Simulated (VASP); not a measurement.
Write the native input for VASP 6.6.1 that does the following.

```yaml
Task: single point
Functional: PBE
Potentials_or_basis: VASP PAW PBE potentials, release 64 (As, Ga_d, Al)
Cutoff: 400 eV
k_mesh: 9 × 9 × 1
Occupations: gaussian, width 0.1 eV
Spin: no spin polarisation
Dipole_correction: yes
Further_INCAR_settings: ALGO = Normal; EDIFF = 1e-06; NBANDS = 48; NELMDL = -8
```

The structure of Al2GaAs (an interface model) lies in POSCAR:

```
Al2GaAs
1.0
    4.0626003656      0.0000000000      0.0000000000
    0.0000000000      4.0626003656      0.0000000000
    0.0000000000      0.0000000000     28.7128883116
As Ga Al
3 3 6
Direct
    0.0007162463      0.5000000000      0.2611047108
    0.5006904471      0.0000000000      0.3625044830
    0.0007314078      0.5000000000      0.4631621590
    0.5007227831      0.5000000000      0.3100844208
    0.0006903145      0.0000000000      0.4108381390
    0.5007547546      0.5000000000      0.5123926655
    0.0029203883      0.0000000000      0.5932717394
    0.5029717830      0.5000000000      0.5998225172
    0.5038598235      0.0000000000      0.6676558739
    0.0035591865      0.5000000000      0.6674969880
    0.0049077086      0.0000000000      0.7389946129
    0.5043594133      0.5000000000      0.7408072295
```

One way to write it, as run:

INCAR

```
  PREC = Accurate
  ENCUT = 400
  EDIFF = 1E-6
  ISMEAR = 0
  SIGMA = 0.1
  LREAL = F
  LASPH = T
  NELM = 120
  ALGO = Normal
  ISIF = 2
  LWAVE = F
  LCHARG = T
  LDIPOL = T
  IDIPOL = 3
  DIPOL = 0.5 0.5 0.527
  GGA = PE
  LELF = T
  LVHAR = T
  LVACPOTAV = T
  NBANDS = 48
  GGA_COMPAT = F
  NELMDL = -8
```

KPOINTS

```
Automatic mesh
0
Gamma
  9 9 1
```

Potentials or basis: VASP PAW PBE potentials, release 64 (As, Ga_d, Al).

Run with:

```sh
$ cat potpaw_PBE.64/As/POTCAR potpaw_PBE.64/Ga_d/POTCAR potpaw_PBE.64/Al/POTCAR > POTCAR
$ mpirun -np 1 vasp_std > vasp.out
```

Results of the run:

The largest force is 0.028 eV/Å and the band gap on the k mesh is zero (bands 36 and 37 overlap by 1.51 eV).

Wall time 15 min on 1 thread of Oxide Virtual Turin-like Processor, with other jobs on the host, peak memory 0.56 GiB.
